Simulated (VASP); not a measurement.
ZrSi2, 6 atoms in the cell. Symmetry: Cmcm, No. 63, orthorhombic system. The conventional cell has a = 3.761 Å, b = 14.771 Å, c = 3.710 Å, α = 90.00°, β = 90.00°, γ = 90.00°. Within 3.8 Å of Zr (site symmetry m2m) lie 9 Si at 2.70 to 3.68 Å and 6 Zr at 3.64 to 3.76 Å. Within 3.2 Å of Si (site symmetry m2m) lie 8 Si at 2.42 to 2.64 Å and 4 Zr at 2.82 to 2.84 Å. Si (site symmetry m2m) has 4 Si at 2.42 to 2.44 Å and 4 Zr at 2.70 Å within 3.2 Å. 

| Quantity | Value |
| --- | --- |
| Program | VASP 6.6.1 |
| Task | single point |
| Functional | PBE |
| Potentials or basis | VASP PAW PBE potentials, release 64 (Zr_sv, Si) |
| Cutoff | 500 eV |
| k mesh | 5 × 5 × 5 |
| Occupations | methfessel-paxton, width 0.1483 eV |
| Spin | no spin polarisation |
| Hubbard terms | Zr d U = 1.0 eV |
| Dipole correction | no |
| Further INCAR settings | ALGO = Normal; EDIFF = 1e-06; NBANDS = 29 |

Potentials or basis: VASP PAW PBE potentials, release 64 (Zr_sv, Si).

Launch:

```sh
$ cat potpaw_PBE.64/Zr_sv/POTCAR potpaw_PBE.64/Si/POTCAR > POTCAR
$ mpirun -np 1 vasp_std > vasp.out
```

Hardware: 1 thread of Intel(R) Xeon(R) Processor (Emerald Rapids) (shared host).

Problem. Estimate the wall time of this run.

Solution. It took 100 s on 1 thread of Intel(R) Xeon(R) Processor (Emerald Rapids), with other jobs on the host, peak memory 0.22 GiB. Counts: scf iterations 15, k points 27.
